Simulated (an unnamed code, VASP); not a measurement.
**Two plane-wave programs on Hf2N**

Contents of INCAR:

```
SYSTEM = Hf2N
ALGO     = Normal         ! electronic algorithm
EDIFF    = 1E-6           ! SCF threshold, eV
ENCUT    = 520            ! plane-wave cutoff, eV
GGA      = PS             ! functional
ISIF     = 2              ! what is computed and relaxed
ISMEAR   = 0              ! smearing method
LASPH    = .True.         ! aspherical terms in the spheres
LCHARG   = .False.        ! write CHGCAR
LREAL    = .False.        ! projectors in reciprocal space
LWAVE    = .False.        ! write WAVECAR
NBANDS   = 34             ! bands
NELM     = 60             ! most SCF steps
PREC     = Accurate       ! precision mode
SIGMA    = 0.15           ! smearing width, eV
```

The input KPOINTS:

```
k-points
0
Gamma
  8 8 14
  0 0 0
```

File POSCAR:

```
Hf2N
1.0
    5.2237726646      0.0000000000      0.0000000000
    0.0000000000      5.2237726646      0.0000000000
    0.0000000000      0.0000000000      3.1836204197
Hf N
4 2
Direct
    0.2954631013      0.2954631013      0.0000000000
    0.7045368987      0.7045368987      0.0000000000
    0.7954631013      0.2045368987      0.5000000000
    0.2045368987      0.7954631013      0.5000000000
    0.0000000000      0.0000000000      0.0000000000
    0.5000000000      0.5000000000      0.5000000000
```

Input for the unnamed code:

```yaml
crystal:
  lattice:
    - [5.2237726646, 0.0, 0.0]
    - [0.0, 5.2237726646, 0.0]
    - [0.0, 0.0, 3.1836204197]
  atoms:
    - { symbol: Hf, position: [0.2954631013, 0.2954631013, 0.0] }
    - { symbol: Hf, position: [0.7045368987, 0.7045368987, 0.0] }
    - { symbol: Hf, position: [0.7954631013, 0.2045368987, 0.5] }
    - { symbol: Hf, position: [0.2045368987, 0.7954631013, 0.5] }
    - { symbol: "N", position: [0.0, 0.0, 0.0] }
    - { symbol: "N", position: [0.5, 0.5, 0.5] }
basis:
  ecutwfc: 520.0
kpoints:
  mp_grid: { grid: [8, 8, 14] }
hamiltonian:
  xc: pbesol
  pseudopotentials: { kind: paw, paw: { folder: soft_1 } }
scf:
  occupations: { method: gaussian, width: 0.15 }
output:
  forces: true
  stress: true
  eigenvalues: true
```

Alike in both runs: task single point; functional PBEsol; k mesh 8 × 8 × 14; occupations gaussian, width 0.15 eV; no spin polarisation.

```csv
,VASP,unnamed code
version,VASP 6.6.1,unnamed code
potentials or method,"VASP PAW PBE potentials, release 64 (Hf_pv, N)","scalar-relativistic, plane waves, PAW"
plane-wave cutoff (eV),520,520
valence electrons in the cell,50,114
```

|  | VASP | unnamed code | unnamed code less VASP |
| --- | --- | --- | --- |
| gap on the k mesh at the Fermi level (eV) | none | none | - |
| pressure (GPa) | 8.2 | 9.2 | +0.93 |
| traceless stress, the component that is largest in VASP (GPa) | 0.11 | 0.24 | +0.133 |
| rms of the force components (eV/Å) | 0.041 | 0.043 | +0.0027 |

VASP's potentials were made for PBE, not for PBEsol, and the unnamed code warns of the same on its side. Atom by atom the forces differ by 0.003 eV/Å (rms over components). A gap of «none» marks a metal or a gap that the smearing closes. VASP's potentials hold 50 valence electrons a cell and the unnamed code's 114, so a difference there can come from the potentials and not from the codes.

Spin-orbit coupling is off throughout.

Run times:

|  | unnamed code | VASP |
| --- | --- | --- |
| wall time | 13 s | not given |
| run on | 4 threads | 1 core |
| processor | Arm Neoverse V2 | Intel Xeon Platinum 8259CL (Skylake/Cascade Lake) |
| launch command | `dft run input.yaml --threads 4 --pin off --max-ram 8192MiB --backend cpu --events-out ev --progress --plain --runs-dir out` | `mpirun -np 1 vasp_std > vasp.out` |

Each time is that of a single run on a host shared with other jobs, which can slow it. A time includes anything else that the run computed. The unnamed code was a development build.
